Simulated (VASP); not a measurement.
Runs of VASP 6.6.1 on Fe. The structure is cubic, space group Im-3m (No. 229). The conventional cell has a = 2.886 Å, b = 2.886 Å, c = 2.886 Å, α = 90.00°, β = 90.00°, γ = 90.00°. Within 3.3 Å of Fe (site symmetry m-3m) lie 14 Fe at 2.50 to 2.89 Å. 

| fixed moment (μB) | pressure (GPa) | moment (μB) |
| --- | --- | --- |
| 4.2 | 57.8 | 4.20 |
| 2.1 | -17.2 | 2.10 |
| 2.8 | (a) | 2.80 |
| 3.5 | 21.6 | 3.50 |

Alike in all rows: task single point; level PBE+D3(BJ); potentials or basis VASP PAW PBE potentials, release 64 (Fe); spin collinear, ferromagnetic start; cell as given; k mesh 13 × 13 × 13; cutoff (eV) 600; smearing gaussian 0.1 eV.

Task: Estimate the missing entries.

Result: (a) -1.5.

Caveats: the total moment is fixed, so each spin has its own Fermi level and the state may be an excited one; the cell stands under pressure (at least some runs); the cell stands under tension (at least some runs).

Timing: 4 timed runs behind this (PBE+D3(BJ) single point) took 25 to 37 s of wall time each, on one MPI rank of Intel Xeon (Emerald Rapids) or Intel Xeon 8481C. Launch command: `mpirun -np 1 vasp_std > vasp.out`. The hosts were shared with other jobs.
